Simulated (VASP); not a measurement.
A run of VASP 6.6.1 is set up as follows.

Contents of INCAR:

```
SYSTEM = CF4
PREC = Accurate
ENCUT = 520
EDIFF = 1E-6
ISMEAR = 0
SIGMA = 0.1
LREAL = .FALSE.
LASPH = .TRUE.
NELM = 120
ALGO = Normal
ISIF = 2
LWAVE = .FALSE.
LCHARG = .TRUE.
LDIPOL = .TRUE.
IDIPOL = 3
DIPOL = 0.5 0.5 0.667
GGA = PE
IVDW = 12
LELF = .TRUE.
LVHAR = .TRUE.
LVACPOTAV = .TRUE.
NBANDS = 24
GGA_COMPAT = .FALSE.
NELMDL = -8
```

Contents of KPOINTS:

```
regular mesh
0
G
  4 4 1
  0 0 0
```

File POSCAR:

```
CF4
1.0
    5.4721979616      0.0000000000      0.0000000000
   -1.8240659872      5.1592377156      0.0000000000
    0.0000000000      0.0000000000     24.7211309258
F C
4 1
Direct
    0.7675519911      0.2653673920      0.6438637893
    0.9792425850      0.6802798406      0.6510524577
    0.9484558726      0.4253393075      0.7205284338
    1.1896693721      0.4041274859      0.6515694217
    0.9713317108      0.4438502741      0.6667042371
```

Potentials or basis: VASP PAW PBE potentials, release 64 (F, C).

The run is started by

```bash
$ cat potpaw_PBE.64/F/POTCAR potpaw_PBE.64/C/POTCAR > POTCAR
$ mpirun -np 1 vasp_std > vasp.out
```

Task: Predict the largest force.

Result: 0.423 eV/Å.

Task: Estimate the ionisation potential of the upper face.

Result: 10.45 eV.

Task: What does it give for the dispersion energy per atom?

Result: -0.014 eV.

Task: Predict the gap between the frontier levels.

Result: 9.16 eV (least direct gap 9.16 eV).

Forces on the atoms (eV/Å):
```
F   -0.205 -0.247 -0.184
F   -0.121  0.374 -0.127
F   -0.025 -0.018  0.422
F    0.383 -0.070 -0.133
C   -0.032 -0.040  0.022
```

The PBE+D3(BJ) single point behind this (5 atoms in its input) needed 10 min (wall time) on one MPI rank of Intel Xeon 8481C. The host was shared with other jobs, which can slow a run.
